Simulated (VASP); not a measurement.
# La (P6_3/mmc) in VASP: relaxation of shape and atoms at fixed volume with HSE06

Aim: the relaxation of shape and atoms at fixed volume of La with HSE06.

All numbers are computed with VASP 6.6.1; they aren't measurements. Logs are shortened: lines on timing, memory, paths and dates and some standing lists are left out, and cuts for length are marked.

**1. The cell of the first run**

The structure is hexagonal, space group P6_3/mmc (No. 194). The conventional cell has a = 3.827 Å, b = 3.827 Å, c = 6.201 Å, α = 90.00°, β = 90.00°, γ = 120.00°. Within 5.0 Å of La (site symmetry -6m2) lie 12 La at 3.81 to 3.83 Å.

**2. Relaxation of shape and atoms at fixed volume, HSE06 (39.32 Å³/atom)**

File POSCAR:

```
La
1.0
    3.8270231858      0.0000000000      0.0000000000
   -1.9135115929      3.3142992998      0.0000000000
    0.0000000000      0.0000000000      6.2007442700
La
2
Direct
    0.3333333333      0.6666666667      0.7500000000
    0.6666666667      0.3333333333      0.2500000000
```

File INCAR.step1:

```
PREC = Accurate
ENCUT = 600
EDIFF = 1E-5
ISMEAR = 0
SIGMA = 0.05
LREAL = F
LASPH = T
NELM = 80
ALGO = Normal
LWAVE = T
LCHARG = F
GGA = PE
NBANDS = 18
KPAR = 4
```

File INCAR.step2:

```
PREC = Accurate
ENCUT = 600
EDIFF = 1E-6
ISMEAR = 0
SIGMA = 0.05
LREAL = F
LASPH = T
NELM = 80
ALGO = Normal
ISIF = 4
LWAVE = F
LCHARG = F
GGA = PE
LHFCALC = T
HFSCREEN = 0.2079
PRECFOCK = Normal
IBRION = 2
NSW = 60
EDIFFG = -0.04
ISTART = 1
KPAR = 4
```

File KPOINTS:

```
Automatic mesh
0
Gamma
  6 6 4
```

Potentials or basis: VASP PAW PBE potentials, release 64 (La).

On the command line:

```sh
$ cat potpaw_PBE.64/La/POTCAR > POTCAR
$ cp INCAR.step1 INCAR
$ mpirun -np 4 vasp_std > vasp.out
$ cp INCAR.step2 INCAR
$ mpirun -np 4 vasp_std > vasp.out
```

OUTCAR:

```text
PREC = Accurate
   ENCUT = 600
   EDIFF = 1E-6
   ISMEAR = 0
   LREAL = F
   LASPH = T
   NELM = 80
   ISIF = 4
   GGA = PE
   LHFCALC = T
   HFSCREEN = 0.2079
   PRECFOCK = Normal
   IBRION = 2
   NSW = 60
   EDIFFG = -0.04
   ISTART = 1

 ion  position               nearest neighbor table
   1  0.333  0.667  0.750-
   2  0.667  0.333  0.250-

  LATTYP: Found a hexagonal cell.
 ALAT       =     3.8270231858
 C/A-ratio  =     1.6202526008

  Lattice vectors:

 A1 = (   3.8270231858,   0.0000000000,   0.0000000000)
 A2 = (  -1.9135115929,   3.3142992998,   0.0000000000)
 A3 = (   0.0000000000,   0.0000000000,   6.2007442700)

Analysis of symmetry for initial positions (statically):
=====================================================================
 Subroutine PRICEL returns:
 Original cell was already a primitive cell.

 Routine SETGRP: Setting up the symmetry group for a
 hexagonal supercell.

 Subroutine GETGRP returns: Found 24 space group operations
 (whereof 12 operations were pure point group operations)
 out of a pool of 24 trial point group operations.

The static configuration has the point symmetry D_3d.
 The point group associated with its full space group is D_6h.

Analysis of symmetry for dynamics (positions and initial velocities):
=====================================================================
 Subroutine PRICEL returns:
 Original cell was already a primitive cell.

 Routine SETGRP: Setting up the symmetry group for a
 hexagonal supercell.

 Subroutine GETGRP returns: Found 24 space group operations
 (whereof 12 operations were pure point group operations)
 out of a pool of 24 trial point group operations.

The dynamic configuration has the point symmetry D_3d.
 The point group associated with its full space group is D_6h.

 Subroutine INISYM returns: Found 24 space group operations
 (whereof 12 operations are pure point group operations),
 and found     1 'primitive' translations

----------------------------------------------------------------------------------------

                                     Primitive cell

  volume of cell :      78.6496

  direct lattice vectors                    reciprocal lattice vectors
     3.827023186  0.000000000  0.000000000     0.261299697  0.150861451  0.000000000
    -1.913511593  3.314299300  0.000000000     0.000000000  0.301722901  0.000000000
     0.000000000  0.000000000  6.200744270     0.000000000  0.000000000  0.161270963

[... 82 lines left out ...]
   NSW    =     60    number of steps for IOM
   IBRION =      2    ionic relax: 0-MD 1-quasi-New 2-CG
   NFREE  =      1    steps in history (QN), initial steepest desc. (CG)
   ISIF   =      4    stress and relaxation
   ISYM   =      3    0-nonsym 1-usesym 2-fastsym
   POTIM  = 0.5000    time-step for ionic-motion
   TEBEG  =    0.0;   TEEND  =   0.0 temperature during run
   PSTRESS=    0.0 pullay stress
   NELECT =      22.0000    total number of electrons
   NUPDOWN=      -1.0000    fix difference up-down
   EMIN   =  10.00;   EMAX   =-10.00  energy-range for DOS
   EFERMI =   0.00;   METHOD = LEGACY
   ISMEAR =     0;   SIGMA  =   0.05  broadening in eV -4-tet -1-fermi 0-gaus
   EFERMI_NEDOS =   21; number of points for ismear=-14 and -15
   IALGO  =     38    algorithm
   IMIX   =      1    mixing-type and parameters
     AMIX     =   0.40;   BMIX     =  1.00
     AMIX_MAG =   1.60;   BMIX_MAG =  1.00
  volume/ion in A,a.u.               =      39.32       265.38
  Fermi-wavevector in a.u.,A,eV,Ry     =   1.070657  2.023248 15.596432  1.146305
  Thomas-Fermi vector in A             =   2.206373
   LORBIT       =      0    0 simple, 1 ext, 2 COOP (PROOUT), +10 PAW based schemes
   GGA     = PE    functional components
   LHFCALC =     T    Hartree Fock is set to
   PRECFOCK=normal    Normal, Fast or Accurate (Low or Medium for compatibility)
   ENCUT4O =  -1.0   cutoff for four orbital integrals eV
   NKREDX  =     1    reduce k-point grid by
   NKREDY  =     1    reduce k-point grid by
   NKREDZ  =     1    reduce k-point grid by
   AEXX    =    0.2500 exact exchange contribution
   HFSCREEN=    0.2079 screening length (either q_TF or 0.3 A-1)
   HFSCREENC=   0.2079 screening length for correlation (either q_TF or 0.3 A-1)
   ENCUTFOCK=  -1.0 apply spherical cutoff to Coloumb kernel
   IVDW    =     0    specifies the selected vdW correction
   LEPSILON=     F    determine dielectric tensor
   LRPA    =     F    only Hartree local field effects (RPA)
 conjugate gradient relaxation of ions
 non-spin polarized calculation
 Gauss-broadening in eV      SIGMA  =   0.05
  energy-cutoff  :      600.00
  volume of cell :       78.65
 maximum number of plane-waves:      2641
 NGX is ok and might be reduce to    32

--------------------------------------- Ionic step        1  -------------------------------------------

 number of electron      22.0000000 magnetization

 Free energy of the ion-electron system (eV)
  ---------------------------------------------------
  ext. energy  EPLUGINS =         0.00000000
  ---------------------------------------------------
  free energy    TOTEN  =        -9.91566159 eV

  energy without entropy =       -9.90919875  energy(sigma->0) =       -9.91243017

------------------------ aborting loop because EDIFF is reached ----------------------------------------

  FORCE on cell =-STRESS in cart. coord.  units (eV):
  Direction    XX          YY          ZZ          XY          YZ          ZX
  --------------------------------------------------------------------------------------
  -------------------------------------------------------------------------------------
  Total        0.1052027      0.1052027     -0.1791358      0.0000000      0.0000000      0.0000000
  in kB        2.1430923      2.1430923     -3.6491890      0.0000000      0.0000000      0.0000000
  external PRESSURE =       0.2123319 kB  Pullay stress =       0.0000000 kB
[... 59 lines left out ...]
--------------------------------------- Ionic step        3  -------------------------------------------

 number of electron      22.0000001 magnetization

 Free energy of the ion-electron system (eV)
  ---------------------------------------------------
  ext. energy  EPLUGINS =         0.00000000
  ---------------------------------------------------
  free energy    TOTEN  =        -9.91728203 eV

  energy without entropy =       -9.91231756  energy(sigma->0) =       -9.91479980

 E-fermi :   7.4393     XC(G=0):  -7.7875

 val. band max:        7.4148938982   @ k =   0.3333   0.3333   0.0000
 cond. band min:       7.4645881253   @ k =   0.1667   0.1667   0.5000
 fundamental gap:      0.0496942271
 Fermi energy:         7.4392806012

 k-point     1 :       0.0000    0.0000    0.0000
  band No.  band energies     occupation
      1     -28.3869      2.00000
      2     -28.1957      2.00000
      3     -11.5840      2.00000
      4     -10.4469      2.00000
      5     -10.4469      2.00000
      6     -10.2689      2.00000
      7     -10.2689      2.00000
      8     -10.2288      2.00000
      9       3.4783      2.00000
     10       5.3958      2.00000
     11       9.0540      0.00000
     12       9.0540      0.00000
     13       9.1754      0.00000
     14       9.5705      0.00000
[... 388 lines left out ...]
  FREE ENERGIE OF THE ION-ELECTRON SYSTEM (eV)
  ---------------------------------------------------
  free  energy   TOTEN  =        -9.9172820340 eV

  energy  without entropy=       -9.9123175646  energy(sigma->0) =       -9.91479980

 reached required accuracy - stopping structural energy minimisation
```

OUTCAR.step1:

```text
PREC = Accurate
   ENCUT = 600
   EDIFF = 1E-5
   ISMEAR = 0
   LREAL = F
   LASPH = T
[... 658 lines left out ...]
 -----------------------------------------------------------------------------------
     -0.00000      2.20953      4.65056        -0.000000      0.000000      0.000000
      1.91351      1.10477      1.55019         0.000000     -0.000000      0.000000
 -----------------------------------------------------------------------------------
    total drift:                               -0.000000      0.000000     -0.000000

  FREE ENERGIE OF THE ION-ELECTRON SYSTEM (eV)
  ---------------------------------------------------
  free  energy   TOTEN  =        -9.6978433370 eV

  energy  without entropy=       -9.6905560626  energy(sigma->0) =       -9.69419970
```

Wall time 50 min (4 MPI ranks of Intel Xeon 6975P-C (Granite Rapids), shared host); peak memory 0.36 GiB.

Results:

| Property | Result |
| --- | --- |
| Free energy | -9.9173 eV |
| Energy gained by relaxing | 0.8 meV/atom |
| Ionic steps | 3 |
| Pressure after relaxing | 0.1 GPa |
| Band gap on the k mesh | zero (bands 11 and 12 overlap by 2.02 eV) |

Step by step:
```csv
step,energy change (eV),largest force (eV/Å),pressure (GPa),volume (Å³)
1,0.0000,0.0000,0.02,78.65
2,-0.0011,0.0000,0.08,78.65
3,-0.0016,0.0000,0.11,78.65
```

Final structure:
```cif
data_structure
_symmetry_space_group_name_H-M 'P 1'
_symmetry_Int_Tables_number 1
_cell_length_a 3.8456
_cell_length_b 3.8456
_cell_length_c 6.1411
_cell_angle_alpha 90.000
_cell_angle_beta 90.000
_cell_angle_gamma 120.000
_cell_volume 78.65
loop_
_atom_site_label
_atom_site_type_symbol
_atom_site_fract_x
_atom_site_fract_y
_atom_site_fract_z
_atom_site_occupancy
La1 La 0.33333 0.66667 0.75000 1
La2 La 0.66667 0.33333 0.25000 1
```

Levels at points of the mesh, in eV from the Fermi level:
```csv
k point,band 9,band 10,band 11,band 12,band 13,band 14
"(0.00, 0.00, 0.00)",-3.96,-2.04,1.61,1.61,1.74,2.13
"(0.50, 0.00, 0.00)",-1.78,-1.41,-1.30,0.98,1.41,1.64
"(0.00, 0.00, 0.50)",-2.42,-2.42,0.80,0.80,1.61,1.61
"(0.50, 0.00, 0.50)",-1.91,-1.91,-0.29,-0.29,2.26,2.26
```

Caveat: the PAW data sets were made with another functional, which shifts forces and pressure a little; spin-orbit coupling is left out, which moves the levels of the heavy elements.

The gap in the log of VASP goes by the Fermi energy; the results here count the filled bands.